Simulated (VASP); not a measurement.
Here is a VASP 6.6.1 calculation.

Contents of INCAR:

```
PREC = Accurate
ENCUT = 600
EDIFF = 1E-6
ISMEAR = 0
SIGMA = 0.05
LREAL = False
LASPH = True
NELM = 200
ALGO = Normal
ISIF = 2
LWAVE = False
LCHARG = False
ISPIN = 2
MAGMOM = 0 0
LORBIT = 11
NUPDOWN = 0.0
LMAXMIX = 6
NBANDS = 20
GGA_COMPAT = False
```

Contents of KPOINTS:

```
Automatic mesh
0
Gamma
  7 7 7
```

POSCAR

```
CeO
1.0
    2.8880971600      0.0000000000      0.0000000000
    0.0000000000      2.8880971600      0.0000000000
    0.0000000000      0.0000000000      2.8880971600
Ce O
1 1
Direct
    0.0000000000      0.0000000000      0.0000000000
    0.5000000000      0.5000000000      0.5000000000
```

Potentials or basis: VASP PAW LDA potentials, release 64 (Ce, O).

Command:

```console
$ cat potpaw_LDA.64/Ce/POTCAR potpaw_LDA.64/O/POTCAR > POTCAR
$ mpirun -np 1 vasp_std > vasp.out
```

**Question.** Estimate the pressure.

**Answer.** 24.8 GPa.

Caveat: the magnetic or orbital state may not be the lowest; the cell stands under pressure; the total moment is fixed, so each spin has its own Fermi level.

The LDA single point behind this (2 atoms in its input) needed 22 s of wall time on one MPI rank of Intel Xeon 8481C. The host was shared with other jobs, which can slow a run.
